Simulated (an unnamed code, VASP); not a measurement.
Two plane-wave programs on CsBr

```
CELL_PARAMETERS angstrom
0.00000 4.09177 4.09177
4.09177 0.00000 4.09177
4.09177 4.09177 0.00000
ATOMIC_POSITIONS crystal
Cs 0.00000 0.00000 0.00000
Br 0.25000 0.25000 0.25000
```

Alike in both runs: task single point; functional PBE; k mesh 4 × 4 × 4; occupations gaussian, width 0.001 eV; no spin polarisation.

```csv
,VASP,unnamed code
version,VASP 6.6.1,unnamed code
potentials or method,"VASP PAW PBE potentials, release 64 (Cs_sv, Br)",plane waves
plane-wave cutoff (eV),500,420
valence electrons in the cell,16,16
```

|  | VASP | unnamed code | unnamed code less VASP |
| --- | --- | --- | --- |
| gap on the k mesh at the Fermi level (eV) | 3.97 | 3.97 | +0.002 |
| pressure (GPa) | 0.0 | 0.0 | -0.01 |

Neither program's run includes spin-orbit coupling.

Cost of the runs:

|  | VASP | unnamed code |
| --- | --- | --- |
| wall time | not given | 0.92 s |
| run on | 1 core | 4 threads |
| processor | Intel Xeon 8259CL | Intel Xeon Platinum 8259CL (Skylake/Cascade Lake) |
| launch command | `mpirun -np 1 vasp_std > vasp.out` | `dft run input.yaml --threads 4 --pin off --max-ram 3686MiB --backend cpu --events-out ev --progress --plain --runs-dir out` |

Each time is that of a single run on a host shared with other jobs, which can slow it. A time includes anything else that the run computed. The unnamed code was a development build.
